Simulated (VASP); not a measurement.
# Mg3S2 (P6/mmm) in VASP: a series of runs, part 2 of 2

VASP 6.6.1. Earlier steps stand in the parts before.

## (3) Single point, PBE

This run uses another cell than the first one, of 36.66 Å³/atom.

INCAR reads:

```
ALGO     = Normal         # electronic algorithm
EDIFF    = 1E-6           # SCF threshold, eV
ENCUT    = 600            # plane-wave cutoff, eV
GGA      = PE             # functional
GGA_COMPAT= False        
ISIF     = 2              # what is computed and relaxed
ISMEAR   = 0              # smearing method
LASPH    = True           # aspherical terms in the spheres
LCHARG   = True           # write CHGCAR
LELF     = True           # ELF
LREAL    = False          # projectors in reciprocal space
LVHAR    = True         
LWAVE    = False          # write WAVECAR
NBANDS   = 17             # bands
NELM     = 120            # most SCF steps
PREC     = Accurate       # precision mode
SIGMA    = 0.2            # smearing width, eV
```

KPOINTS reads:

```
k-points
0
Gamma
  3 3 5
```

POSCAR reads:

```
Mg3S2
1.0
    6.8763371222      0.0000000000      0.0000000000
   -3.4381685611      5.9550826328      0.0000000000
    0.0000000000      0.0000000000      4.4757150685
Mg S
3 2
Direct
    0.3333333333      0.6666666667      0.5000000000
    0.6666666667      0.3333333333      0.5000000000
    0.0000000000      0.0000000000      0.5000000000
    0.3333333333      0.6666666667      0.0000000000
    0.6666666667      0.3333333333      0.0000000000
```

Potentials or basis: VASP PAW PBE potentials, release 64 (Mg, S).

Run with:

```sh
$ cat potpaw_PBE.64/Mg/POTCAR potpaw_PBE.64/S/POTCAR > POTCAR
$ mpirun -np 1 vasp_std > vasp.out
```

OUTCAR:

```text
EDIFF = 1E-6
   ENCUT = 600
   GGA = PE
   ISIF = 2
   ISMEAR = 0
   LASPH = True
   LREAL = False
   NELM = 120
   PREC = Accurate

 ion  position               nearest neighbor table
   1  0.333  0.667  0.500-   4 2.24   4 2.24
   2  0.667  0.333  0.500-   5 2.24   5 2.24
   3  0.000  0.000  0.500-
   4  0.333  0.667  0.000-   1 2.24   1 2.24
   5  0.667  0.333  0.000-   2 2.24   2 2.24

  LATTYP: Found a hexagonal cell.
 ALAT       =     6.8763371222
 C/A-ratio  =     0.6508865096

  Lattice vectors:

 A1 = (   6.8763371222,   0.0000000000,   0.0000000000)
 A2 = (  -3.4381685611,   5.9550826328,   0.0000000000)
 A3 = (   0.0000000000,   0.0000000000,   4.4757150685)

Analysis of symmetry for initial positions (statically):
=====================================================================
 Subroutine PRICEL returns:
 Original cell was already a primitive cell.

 Routine SETGRP: Setting up the symmetry group for a
 hexagonal supercell.

 Subroutine GETGRP returns: Found 24 space group operations
 (whereof 24 operations were pure point group operations)
 out of a pool of 24 trial point group operations.

The static configuration has the point symmetry D_6h.

Analysis of symmetry for dynamics (positions and initial velocities):
=====================================================================
 Subroutine PRICEL returns:
 Original cell was already a primitive cell.

 Routine SETGRP: Setting up the symmetry group for a
 hexagonal supercell.

 Subroutine GETGRP returns: Found 24 space group operations
 (whereof 24 operations were pure point group operations)
 out of a pool of 24 trial point group operations.

The dynamic configuration has the point symmetry D_6h.

 Subroutine INISYM returns: Found 24 space group operations
 (whereof 24 operations are pure point group operations),
 and found     1 'primitive' translations

----------------------------------------------------------------------------------------

                                     Primitive cell

  volume of cell :     183.2768

  direct lattice vectors                    reciprocal lattice vectors
     6.876337122  0.000000000  0.000000000     0.145426261  0.083961891  0.000000000
    -3.438168561  5.955082633  0.000000000     0.000000000  0.167923782  0.000000000
     0.000000000  0.000000000  4.475715068     0.000000000  0.000000000  0.223427985

  length of vectors
     6.876337122  6.876337122  4.475715068     0.167923782  0.167923782  0.223427985

  position of ions in fractional coordinates (direct lattice)
     0.333333333  0.666666667  0.500000000
     0.666666667  0.333333333  0.500000000
     0.000000000  0.000000000  0.500000000
     0.333333333  0.666666667  0.000000000
     0.666666667  0.333333333  0.000000000

  ion indices of the primitive-cell ions
   primitive index   ion index
                 1           1
                 2           2
                 3           3
                 4           4
                 5           5

----------------------------------------------------------------------------------------

 KPOINTS: k-points
[... 24 lines left out ...]
            Coordinates               Weight
  0.000000  0.000000  0.000000      1.000000
  0.333333 -0.000000  0.000000      6.000000
  0.333333  0.333333  0.000000      2.000000
  0.000000  0.000000  0.200000      2.000000
  0.333333 -0.000000  0.200000     12.000000
  0.333333  0.333333  0.200000      4.000000
  0.000000  0.000000  0.400000      2.000000
  0.333333 -0.000000  0.400000     12.000000
  0.333333  0.333333  0.400000      4.000000
   k-points           NKPTS =      9   k-points in BZ     NKDIM =      9   number of bands    NBANDS=     17
   number of dos      NEDOS =    301   number of ions     NIONS =      5
   total plane-waves  NPLWV = 112896
   dimension x,y,z NGX =    56 NGY =   56 NGZ =   36
   dimension x,y,z NGXF=   112 NGYF=  112 NGZF=   72
   ions per type =               3   2
   NGX,Y,Z   is equivalent  to a cutoff of  13.54, 13.54, 13.37 a.u.
   NGXF,Y,Z  is equivalent  to a cutoff of  27.08, 27.08, 26.74 a.u.
 SYSTEM =  unknown system
   PREC   = accura    normal or accurate (medium, high low for compatibility)
   ISTART =      0    job   : 0-new  1-cont  2-samecut
   ICHARG =      2    charge: 1-file 2-atom 10-const
   ISPIN  =      1    spin polarized calculation?
   LNONCOLLINEAR =      F non collinear calculations
   LSORBIT =      F    spin-orbit coupling
   LASPH  =      T    aspherical Exc in radial PAW
   ENCUT  =  600.0 eV  44.10 Ry    6.64 a.u.  13.73 13.73  8.94*2*pi/ulx,y,z
   NELM   =    120;   NELMIN=  2; NELMDL= -5     # of ELM steps
   EDIFF  = 0.1E-05   stopping-criterion for ELM
   LREAL  =      F    real-space projection
   EDIFFG = 0.1E-04   stopping-criterion for IOM
   NSW    =      0    number of steps for IOM
   IBRION =     -1    ionic relax: 0-MD 1-quasi-New 2-CG
   NFREE  =      0    steps in history (QN), initial steepest desc. (CG)
   ISIF   =      2    stress and relaxation
   ISYM   =      2    0-nonsym 1-usesym 2-fastsym
   POTIM  = 0.5000    time-step for ionic-motion
   TEBEG  =    0.0;   TEEND  =   0.0 temperature during run
   PSTRESS=    0.0 pullay stress
   NELECT =      18.0000    total number of electrons
   NUPDOWN=      -1.0000    fix difference up-down
   EMIN   =  10.00;   EMAX   =-10.00  energy-range for DOS
   EFERMI =   0.00;   METHOD = LEGACY
   ISMEAR =     0;   SIGMA  =   0.20  broadening in eV -4-tet -1-fermi 0-gaus
   EFERMI_NEDOS =   21; number of points for ismear=-14 and -15
   IALGO  =     38    algorithm
   IMIX   =      4    mixing-type and parameters
     AMIX     =   0.40;   BMIX     =  1.00
     AMIX_MAG =   1.60;   BMIX_MAG =  1.00
  volume/ion in A,a.u.               =      36.66       247.36
  Fermi-wavevector in a.u.,A,eV,Ry     =   0.755318  1.427344  7.762197  0.570505
  Thomas-Fermi vector in A             =   1.853185
   LORBIT       =      0    0 simple, 1 ext, 2 COOP (PROOUT), +10 PAW based schemes
   GGA     = PE    functional components
   LHFCALC =     F    Hartree Fock is set to
   AEXX    =    0.0000 exact exchange contribution
   IVDW    =     0    specifies the selected vdW correction
   LEPSILON=     F    determine dielectric tensor
   LRPA    =     F    only Hartree local field effects (RPA)
 non-spin polarized calculation
 Gauss-broadening in eV      SIGMA  =   0.20
  energy-cutoff  :      600.00
  volume of cell :      183.28
 maximum number of plane-waves:      6179
 NGX is ok and might be reduce to    56

 number of electron      18.0000002 magnetization

 Free energy of the ion-electron system (eV)
  ---------------------------------------------------
  ext. energy  EPLUGINS =         0.00000000
  ---------------------------------------------------
  free energy    TOTEN  =       -13.00205090 eV

  energy without entropy =      -13.00191832  energy(sigma->0) =      -13.00198461

 E-fermi :   0.1525     XC(G=0):  -6.7874

 val. band max:       -0.3448051796   @ k =   0.3333  -0.0000   0.2000
 cond. band min:       0.6197877420   @ k =   0.3333  -0.0000   0.0000
 fundamental gap:      0.9645929216
 Fermi energy:         0.1524845287

 k-point     1 :       0.0000    0.0000    0.0000
  band No.  band energies     occupation
      1     -11.6965      2.00000
      2     -11.4093      2.00000
      3      -2.9226      2.00000
      4      -2.6067      2.00000
      5      -2.0777      2.00000
      6      -2.0777      2.00000
[... 157 lines left out ...]
      4      -4.1188      2.00000
      5      -2.0326      2.00000
      6      -1.2714      2.00000
[... 9 lines left out ...]
     16       5.8583      0.00000
     17       5.8614      0.00000

------------------------ aborting loop because EDIFF is reached ----------------------------------------

  FORCE on cell =-STRESS in cart. coord.  units (eV):
  Direction    XX          YY          ZZ          XY          YZ          ZX
  --------------------------------------------------------------------------------------
  -------------------------------------------------------------------------------------
  Total        0.0881229      0.0881229     -0.2256998      0.0000000      0.0000000      0.0000000
  in kB        0.7703570      0.7703570     -1.9730331      0.0000000      0.0000000      0.0000000
  external PRESSURE =      -0.1441064 kB  Pullay stress =       0.0000000 kB

 VOLUME and BASIS-vectors are now :
 -----------------------------------------------------------------------------
  energy-cutoff  :      600.00
  volume of cell :      183.28
      direct lattice vectors                 reciprocal lattice vectors
     6.876337122  0.000000000  0.000000000     0.145426261  0.083961891  0.000000000
    -3.438168561  5.955082633  0.000000000     0.000000000  0.167923782  0.000000000
     0.000000000  0.000000000  4.475715068     0.000000000  0.000000000  0.223427985

 POSITION                                       TOTAL-FORCE (eV/Angst)
 -----------------------------------------------------------------------------------
     -0.00000      3.97006      2.23786        -0.000000     -0.000000      0.000000
      3.43817      1.98503      2.23786         0.000000      0.000000     -0.000000
      0.00000      0.00000      2.23786         0.000000      0.000000      0.000000
     -0.00000      3.97006      0.00000        -0.000000     -0.000000      0.000000
      3.43817      1.98503      0.00000        -0.000000      0.000000     -0.000000
 -----------------------------------------------------------------------------------
    total drift:                                0.000000     -0.000000     -0.000000

  FREE ENERGIE OF THE ION-ELECTRON SYSTEM (eV)
  ---------------------------------------------------
  free  energy   TOTEN  =       -13.0020508955 eV

  energy  without entropy=      -13.0019183228  energy(sigma->0) =      -13.00198461
```

Wall time 46 s (1 thread of Intel Xeon (Emerald Rapids), shared host); peak memory 0.31 GiB.

Results:

| Quantity | Value |
| --- | --- |
| Free energy | -13.0021 eV |
| Pressure | 0.0 GPa |
| Band gap on the k mesh | 0.96 eV (least direct gap 1.04 eV) |

Stress tensor (GPa, compression positive):
```
 0.08  0.00  0.00
 0.00  0.08  0.00
 0.00  0.00 -0.20
```

Levels at points of the mesh, in eV from the valence-band top:
```csv
k point,band 7,band 8,band 9,band 10,band 11,band 12
"(0.00, 0.00, 0.00)",-1.49,-0.83,-0.83,1.96,2.89,2.89
```

A k mesh can miss the band edges.
